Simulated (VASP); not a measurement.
# Si2Sn3 (P6/mmm) in VASP: notebook, part 2 of 2

VASP 6.6.1.

## 3. Single point, PBE

This run uses another cell than the first one, of 27.57 Å³/atom.

Input file INCAR:

```
PREC = Accurate
ENCUT = 500
EDIFF = 1E-6
ISMEAR = 0
SIGMA = 0.2
LREAL = F
LASPH = T
NELM = 120
ALGO = Normal
ISIF = 2
LWAVE = F
LCHARG = F
GGA = PE
NBANDS = 33
GGA_COMPAT = F
```

Input file KPOINTS:

```
Automatic mesh
0
Gamma
  4 4 2
```

Input file POSCAR:

```
Si2Sn3
1.0
    3.8963236977      0.0000000000      0.0000000000
   -1.9481618488      3.3743153035      0.0000000000
    0.0000000000      0.0000000000     10.4831241545
Si Sn
2 3
Direct
    0.3333333333      0.6666666667      0.5000000000
    0.6666666667      0.3333333333      0.5000000000
    0.0000000000      0.0000000000      0.7142412692
    0.0000000000      0.0000000000      0.2857587308
    0.0000000000      0.0000000000      0.0000000000
```

Potentials or basis: VASP PAW PBE potentials, release 64 (Si, Sn_d).

The run is started by

```console
> cat potpaw_PBE.64/Si/POTCAR potpaw_PBE.64/Sn_d/POTCAR > POTCAR
> mpirun -np 1 vasp_std > vasp.out
```

OUTCAR:

```text
PREC = Accurate
   ENCUT = 500
   EDIFF = 1E-6
   ISMEAR = 0
   LREAL = F
   LASPH = T
   NELM = 120
   ISIF = 2
   GGA = PE

 ion  position               nearest neighbor table
   1  0.333  0.667  0.500-   2 2.25   2 2.25   2 2.25   4 3.18   3 3.18   4 3.18   3 3.18   4 3.18
                             3 3.18
   2  0.667  0.333  0.500-   1 2.25   1 2.25   1 2.25   4 3.18   3 3.18   3 3.18   4 3.18   3 3.18
                             4 3.18
   3  0.000  0.000  0.714-   5 3.00   2 3.18   1 3.18   1 3.18   2 3.18   2 3.18   1 3.18
   4  0.000  0.000  0.286-   5 3.00   2 3.18   1 3.18   1 3.18   2 3.18   2 3.18   1 3.18
   5  0.000  0.000  0.000-   3 3.00   4 3.00

  LATTYP: Found a hexagonal cell.
 ALAT       =     3.8963236977
 C/A-ratio  =     2.6905167455

  Lattice vectors:

 A1 = (   3.8963236977,   0.0000000000,   0.0000000000)
 A2 = (  -1.9481618488,   3.3743153035,   0.0000000000)
 A3 = (   0.0000000000,   0.0000000000,  10.4831241545)

Analysis of symmetry for initial positions (statically):
=====================================================================
 Subroutine PRICEL returns:
 Original cell was already a primitive cell.

 Routine SETGRP: Setting up the symmetry group for a
 hexagonal supercell.

 Subroutine GETGRP returns: Found 24 space group operations
 (whereof 24 operations were pure point group operations)
 out of a pool of 24 trial point group operations.

The static configuration has the point symmetry D_6h.

Analysis of symmetry for dynamics (positions and initial velocities):
=====================================================================
 Subroutine PRICEL returns:
 Original cell was already a primitive cell.

 Routine SETGRP: Setting up the symmetry group for a
 hexagonal supercell.

 Subroutine GETGRP returns: Found 24 space group operations
 (whereof 24 operations were pure point group operations)
 out of a pool of 24 trial point group operations.

The dynamic configuration has the point symmetry D_6h.

 Subroutine INISYM returns: Found 24 space group operations
 (whereof 24 operations are pure point group operations),
 and found     1 'primitive' translations

----------------------------------------------------------------------------------------

                                     Primitive cell

  volume of cell :     137.8261

  direct lattice vectors                    reciprocal lattice vectors
     3.896323698  0.000000000  0.000000000     0.256652187  0.148178210  0.000000000
    -1.948161849  3.374315303  0.000000000     0.000000000  0.296356419  0.000000000
     0.000000000  0.000000000 10.483124155     0.000000000  0.000000000  0.095391411

  length of vectors
     3.896323698  3.896323698 10.483124155     0.296356419  0.296356419  0.095391411

  position of ions in fractional coordinates (direct lattice)
     0.333333333  0.666666667  0.500000000
     0.666666667  0.333333333  0.500000000
     0.000000000  0.000000000  0.714241269
     0.000000000  0.000000000  0.285758731
     0.000000000  0.000000000  0.000000000

  ion indices of the primitive-cell ions
   primitive index   ion index
                 1           1
                 2           2
                 3           3
                 4           4
                 5           5

[... 23 lines left out ...]

 Found      8 irreducible k-points:

 Following reciprocal coordinates:
            Coordinates               Weight
  0.000000  0.000000  0.000000      1.000000
  0.250000  0.000000  0.000000      6.000000
  0.500000  0.000000  0.000000      3.000000
  0.250000  0.250000  0.000000      6.000000
  0.000000  0.000000  0.500000      1.000000
  0.250000  0.000000  0.500000      6.000000
  0.500000  0.000000  0.500000      3.000000
  0.250000  0.250000  0.500000      6.000000
   k-points           NKPTS =      8   k-points in BZ     NKDIM =      8   number of bands    NBANDS=     33
   number of dos      NEDOS =    301   number of ions     NIONS =      5
   total plane-waves  NPLWV =  62720
   dimension x,y,z NGX =    28 NGY =   28 NGZ =   80
   dimension x,y,z NGXF=    56 NGYF=   56 NGZF=  160
   ions per type =               2   3
   NGX,Y,Z   is equivalent  to a cutoff of  11.95, 11.95, 12.69 a.u.
   NGXF,Y,Z  is equivalent  to a cutoff of  23.89, 23.89, 25.37 a.u.
 SYSTEM =  unknown system
   PREC   = accura    normal or accurate (medium, high low for compatibility)
   ISTART =      0    job   : 0-new  1-cont  2-samecut
   ICHARG =      2    charge: 1-file 2-atom 10-const
   ISPIN  =      1    spin polarized calculation?
   LNONCOLLINEAR =      F non collinear calculations
   LSORBIT =      F    spin-orbit coupling
   LASPH  =      T    aspherical Exc in radial PAW
   ENCUT  =  500.0 eV  36.75 Ry    6.06 a.u.   7.10  7.10 19.11*2*pi/ulx,y,z
   NELM   =    120;   NELMIN=  2; NELMDL= -5     # of ELM steps
   EDIFF  = 0.1E-05   stopping-criterion for ELM
   LREAL  =      F    real-space projection
   EDIFFG = 0.1E-04   stopping-criterion for IOM
   NSW    =      0    number of steps for IOM
   IBRION =     -1    ionic relax: 0-MD 1-quasi-New 2-CG
   NFREE  =      0    steps in history (QN), initial steepest desc. (CG)
   ISIF   =      2    stress and relaxation
   ISYM   =      2    0-nonsym 1-usesym 2-fastsym
   POTIM  = 0.5000    time-step for ionic-motion
   TEBEG  =    0.0;   TEEND  =   0.0 temperature during run
   PSTRESS=    0.0 pullay stress
   NELECT =      50.0000    total number of electrons
   NUPDOWN=      -1.0000    fix difference up-down
   EMIN   =  10.00;   EMAX   =-10.00  energy-range for DOS
   EFERMI =   0.00;   METHOD = LEGACY
   ISMEAR =     0;   SIGMA  =   0.20  broadening in eV -4-tet -1-fermi 0-gaus
   EFERMI_NEDOS =   21; number of points for ismear=-14 and -15
   IALGO  =     38    algorithm
   IMIX   =      4    mixing-type and parameters
     AMIX     =   0.40;   BMIX     =  1.00
     AMIX_MAG =   1.60;   BMIX_MAG =  1.00
  volume/ion in A,a.u.               =      27.57       186.02
  Fermi-wavevector in a.u.,A,eV,Ry     =   1.167583  2.206412 18.548137  1.363250
  Thomas-Fermi vector in A             =   2.304081
   LORBIT       =      0    0 simple, 1 ext, 2 COOP (PROOUT), +10 PAW based schemes
   GGA     = PE    functional components
   LHFCALC =     F    Hartree Fock is set to
   AEXX    =    0.0000 exact exchange contribution
   IVDW    =     0    specifies the selected vdW correction
   LEPSILON=     F    determine dielectric tensor
   LRPA    =     F    only Hartree local field effects (RPA)
 non-spin polarized calculation
 Gauss-broadening in eV      SIGMA  =   0.20
  energy-cutoff  :      500.00
  volume of cell :      137.83
 maximum number of plane-waves:      3515
   NGX = 15   NGY = 15   NGZ = 39

 number of electron      50.0000013 magnetization

 Free energy of the ion-electron system (eV)
  ---------------------------------------------------
  ext. energy  EPLUGINS =         0.00000000
  ---------------------------------------------------
  free energy    TOTEN  =       -20.27463629 eV

  energy without entropy =      -20.22093811  energy(sigma->0) =      -20.24778720

 E-fermi :   6.0970     XC(G=0):  -9.4385

 val. band max:        5.9698242171   @ k =   0.2500   0.0000   0.5000
 cond. band min:       6.1513296200   @ k =   0.2500   0.0000   0.0000
 fundamental gap:      0.1815054029
 Fermi energy:         6.0970220546

 k-point     1 :       0.0000    0.0000    0.0000
  band No.  band energies     occupation
      1     -15.5744      2.00000
      2     -15.4498      2.00000
      3     -15.4498      2.00000
      4     -15.4487      2.00000
      5     -15.4487      2.00000
      6     -15.4289      2.00000
[... 277 lines left out ...]
     32       9.7634      0.00000
     33      10.2221      0.00000

------------------------ aborting loop because EDIFF is reached ----------------------------------------

  FORCE on cell =-STRESS in cart. coord.  units (eV):
  Direction    XX          YY          ZZ          XY          YZ          ZX
  --------------------------------------------------------------------------------------
  -------------------------------------------------------------------------------------
  Total       -0.0534649     -0.0534649     -0.0792546     -0.0000000     -0.0000000      0.0000000
  in kB       -0.6215095     -0.6215095     -0.9213053     -0.0000000     -0.0000000      0.0000000
  external PRESSURE =      -0.7214414 kB  Pullay stress =       0.0000000 kB

 VOLUME and BASIS-vectors are now :
 -----------------------------------------------------------------------------
  energy-cutoff  :      500.00
  volume of cell :      137.83
      direct lattice vectors                 reciprocal lattice vectors
     3.896323698  0.000000000  0.000000000     0.256652187  0.148178210  0.000000000
    -1.948161849  3.374315303  0.000000000     0.000000000  0.296356419  0.000000000
     0.000000000  0.000000000 10.483124155     0.000000000  0.000000000  0.095391411

 POSITION                                       TOTAL-FORCE (eV/Angst)
 -----------------------------------------------------------------------------------
     -0.00000      2.24954      5.24156        -0.000000     -0.000000      0.000000
      1.94816      1.12477      5.24156        -0.000000     -0.000000      0.000000
      0.00000      0.00000      7.48748        -0.000000     -0.000000     -0.000578
      0.00000      0.00000      2.99564         0.000000      0.000000      0.000578
      0.00000      0.00000      0.00000        -0.000000     -0.000000      0.000000
 -----------------------------------------------------------------------------------
    total drift:                               -0.000000      0.000000      0.000000

  FREE ENERGIE OF THE ION-ELECTRON SYSTEM (eV)
  ---------------------------------------------------
  free  energy   TOTEN  =       -20.2746362939 eV

  energy  without entropy=      -20.2209381051  energy(sigma->0) =      -20.24778720
```

OSZICAR:

```text
N       E                     dE             d eps       ncg     rms          rms(c)
DAV:   1     0.446555592131E+03    0.44656E+03   -0.23679E+04   545   0.192E+03
DAV:   2     0.373926911146E+02   -0.40916E+03   -0.39682E+03   528   0.503E+02
DAV:   3    -0.185874853026E+02   -0.55980E+02   -0.54850E+02   647   0.172E+02
DAV:   4    -0.210745666498E+02   -0.24871E+01   -0.24714E+01   575   0.390E+01
DAV:   5    -0.211709938566E+02   -0.96427E-01   -0.96378E-01   821   0.745E+00    0.596E+00
DAV:   6    -0.203953621014E+02    0.77563E+00   -0.24094E+00   649   0.125E+01    0.339E+00
DAV:   7    -0.202870747864E+02    0.10829E+00   -0.83641E-01   617   0.523E+00    0.225E+00
DAV:   8    -0.202757211495E+02    0.11354E-01   -0.88107E-02   654   0.185E+00    0.588E-01
DAV:   9    -0.202745505802E+02    0.11706E-02   -0.86265E-03   695   0.890E-01    0.156E-01
DAV:  10    -0.202746179448E+02   -0.67365E-04   -0.27045E-03   597   0.616E-01    0.626E-02
DAV:  11    -0.202746337097E+02   -0.15765E-04   -0.24973E-04   624   0.319E-01    0.151E-02
DAV:  12    -0.202746368310E+02   -0.31213E-05   -0.71847E-05   709   0.638E-02    0.974E-03
DAV:  13    -0.202746362939E+02    0.53702E-06   -0.61251E-06   563   0.218E-02
   1 F= -.20274636E+02 E0= -.20247787E+02  d E =-.536982E-01
```

stdout:

```text
POSCAR found type information on POSCAR SiSn
 POSCAR found :  2 types and       5 ions
 scaLAPACK will be used
 LDA part: xc-table for (Slater+PW92), standard interpolation
 POSCAR, INCAR and KPOINTS ok, starting setup
 FFT: planning ... GRIDC
 FFT: planning ... GRID_SOFT
 FFT: planning ... GRID
 WAVECAR not read
 entering main loop
```

It took 32 s on 1 thread of Intel Xeon 8481C, shared host; peak memory 0.23 GiB.

Results:

- Free energy: -20.2746 eV
- Pressure: -0.1 GPa
- Band gap on the k mesh: zero (bands 25 and 26 overlap by 1.13 eV)

Caveat: the k points lie up to 0.47 Å⁻¹ apart, too coarse for converged energies and pressures of a metal; spin-orbit coupling is left out, which moves the levels of the heavy elements.

The gap in the log of VASP goes by the Fermi energy; the results here count the filled bands.